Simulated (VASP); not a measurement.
Write the native input for VASP 6.6.1 that does the following.

- Task: relaxation of the atoms
- Functional: r2SCAN
- Potentials or basis: VASP PAW PBE potentials, release 64 (Nb_sv, Tl_d)
- Cutoff: 520 eV
- k mesh: 7 × 7 × 7
- Occupations: gaussian, width 0.0808 eV
- Spin: no spin polarisation
- Dipole correction: no
- Further INCAR settings: ALGO = Normal; EDIFF = 1e-06; IBRION = 2; EDIFFG = -0.03; NSW = 80

The system is Nb3Tl.

```xyz
8
Lattice="5.2420 0.0000 0.0000 0.0000 5.2420 0.0000 0.0000 0.0000 5.2420" Properties=species:S:1:pos:R:3 pbc="T T T"
Nb    1.3105    0.0000    2.6210
Nb    2.6210    3.9315    0.0000
Nb    3.9315    0.0000    2.6210
Nb    2.6210    1.3105    0.0000
Nb    0.0000    2.6210    3.9315
Nb    0.0000    2.6210    1.3105
Tl    0.0000    0.0000    0.0000
Tl    2.6210    2.6210    2.6210
```

The input as run:

POSCAR

```
Nb3Tl
1.0
    5.2420201900      0.0000000000      0.0000000000
    0.0000000000      5.2420201900      0.0000000000
    0.0000000000      0.0000000000      5.2420201900
Nb Tl
6 2
Direct
    0.2500000000      0.0000000000      0.5000000000
    0.5000000000      0.7500000000      0.0000000000
    0.7500000000      0.0000000000      0.5000000000
    0.5000000000      0.2500000000      0.0000000000
    0.0000000000      0.5000000000      0.7500000000
    0.0000000000      0.5000000000      0.2500000000
    0.0000000000      0.0000000000      0.0000000000
    0.5000000000      0.5000000000      0.5000000000
```

INCAR.step1

```
PREC     = Accurate       # precision mode
ENCUT    = 520            # plane-wave cutoff, eV
ISMEAR   = 0              # smearing method
SIGMA    = 0.0808         # smearing width, eV
LREAL    = F              # projectors in reciprocal space
LASPH    = T              # aspherical terms in the spheres
NELM     = 60             # most SCF steps
GGA      = PE             # functional
ALGO     = Normal         # electronic algorithm
EDIFF    = 1E-4           # SCF threshold, eV
LWAVE    = T              # write WAVECAR
LCHARG   = F              # write CHGCAR
KPAR     = 4
```

INCAR.step2

```
PREC     = Accurate       # precision mode
ENCUT    = 520            # plane-wave cutoff, eV
EDIFF    = 1E-6           # SCF threshold, eV
ISMEAR   = 0              # smearing method
SIGMA    = 0.0808         # smearing width, eV
LREAL    = F              # projectors in reciprocal space
LASPH    = T              # aspherical terms in the spheres
NELM     = 60             # most SCF steps
ALGO     = Normal         # electronic algorithm
ISIF     = 2              # what is computed and relaxed
LWAVE    = F              # write WAVECAR
LCHARG   = F              # write CHGCAR
METAGGA  = R2SCAN         # meta-GGA
LMIXTAU  = T            
IBRION   = 2              # ionic algorithm
NSW      = 80             # ionic steps
EDIFFG   = -0.03          # ionic threshold
ISTART   = 1            
KPAR     = 4
```

KPOINTS

```
Automatic mesh
0
Gamma
  7 7 7
```

Potentials or basis: VASP PAW PBE potentials, release 64 (Nb_sv, Tl_d).

Launch:

```bash
$ cat potpaw_PBE.64/Nb_sv/POTCAR potpaw_PBE.64/Tl_d/POTCAR > POTCAR
$ cp INCAR.step1 INCAR
$ mpirun -np 4 vasp_std > vasp.out
$ cp INCAR.step2 INCAR
$ mpirun -np 4 vasp_std > vasp.out
```

Results of the run:

| Property | Result |
| --- | --- |
| Pressure after relaxing | 8.4 GPa |
| Band gap on the k mesh | zero (bands 52 and 53 overlap by 0.68 eV) |

Caveat: the relaxation stopped at its first step, so nothing moved; the PAW data sets were made with another functional, which shifts forces and pressure a little; spin-orbit coupling is left out, which moves the levels of the heavy elements.

It took 100 s on 4 MPI ranks on Intel(R) Xeon(R) Platinum 8488C (Sapphire Rapids), on a shared host, peak memory 0.34 GiB a rank.
